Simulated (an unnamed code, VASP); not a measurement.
# ZrS: VASP beside the unnamed code

```
Zr S
1.0
     2.58308    2.58308    0.00000
    -2.58308    2.58308    0.00000
     0.00000    0.00000    5.26947
Zr S
2 2
Direct
  0.00000 0.00000 0.00000
  0.50000 0.50000 0.50000
  0.50000 0.50000 0.00000
  0.00000 0.00000 0.50000
```

Change from the starting cell: strain along c alone, the other axes held, atoms relaxed: +2.0 %.

Alike in both runs: task single point; functional PBEsol; k mesh 14 × 14 × 10; occupations gaussian, width 0.1 eV; no spin polarisation.

|  | VASP | unnamed code |
| --- | --- | --- |
| version | VASP 6.6.1 | unnamed code |
| potentials or method | VASP PAW PBE potentials, release 64 (Zr_sv, S), cutoff 520 eV | scalar-relativistic, plane waves, PAW |
| valence electrons in the cell | 36 | 36 |

|  | VASP | unnamed code | unnamed code less VASP |
| --- | --- | --- | --- |
| gap on the k mesh at the Fermi level (eV) | none | none | - |
| pressure (GPa) | -2.5 | -2.7 | -0.21 |
| traceless stress, the component that is largest in VASP (GPa) | -3.45 | -3.42 | +0.027 |

VASP's potentials were made for PBE, not for PBEsol. A gap of «none» marks a metal or a gap that the smearing closes. With one functional, cell and mesh, what is left measures potentials, basis and numerics.

How long it took:

|  | VASP | unnamed code |
| --- | --- | --- |
| wall time | not given | 18 s |
| run on | 1 core | 1 thread |
| processor | Intel Xeon Platinum 8375C (Ice Lake) | Arm Neoverse V2 |
| launch command | `mpirun -np 1 vasp_std > vasp.out` | `dft run input.yaml --threads 1 --pin off --max-ram 2560MiB --backend cpu --events-out ev --progress --plain --runs-dir out` |

Each time is that of a single run on a shared host, so it is rough. A time includes anything else that the run computed. The unnamed code was a development build.
